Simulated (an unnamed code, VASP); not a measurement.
## Mo: VASP beside the unnamed code

```xyz
1
Lattice="-1.6127 1.6127 1.4417 1.6127 -1.6127 1.4417 1.6127 1.6127 -1.4417" Properties=species:S:1:pos:R:3 pbc="T T T"
Mo    0.0000    0.0000    0.0000
```

Change from the starting cell: strain +e along x and -e along y +0.0000, strain +e along z and -e/2 along x and y -0.0733.

Alike in both runs: task single point; functional LDA; k mesh 20 × 20 × 20; occupations gaussian, width 0.15 eV; no spin polarisation.

```csv
,VASP,unnamed code
version,VASP 6.6.1,unnamed code
potentials or method,"VASP PAW LDA potentials, release 64 (Mo_sv), cutoff 520 eV","scalar-relativistic, plane waves, PAW"
valence electrons in the cell,14,14
```

|  | VASP | unnamed code | unnamed code less VASP |
| --- | --- | --- | --- |
| gap on the k mesh at the Fermi level (eV) | none | none | - |
| pressure (GPa) | 4.0 | 2.8 | -1.16 |
| traceless stress, the component that is largest in VASP (GPa) | 22.25 | 22.26 | +0.009 |

LDA's correlation is that of Perdew and Zunger in VASP and of Perdew and Wang (1992) in the unnamed code. A gap of «none» marks a metal or a gap that the smearing closes.

How long it took:

|  | VASP | unnamed code |
| --- | --- | --- |
| wall time | not given | 11 s |
| run on | 1 core | 1 thread |
| processor | AMD EPYC 9R45 (Zen 5) | Arm Neoverse N1 |
| launch command | `mpirun -np 1 vasp_std > vasp.out` | `dft run input.yaml --threads 1 --pin off --max-ram 2048MiB --backend cpu --events-out ev --progress --plain --runs-dir out` |

Each run was timed once on a host shared with other jobs, which can slow it. A run may also have computed things that aren't shown. The unnamed code was a development build.
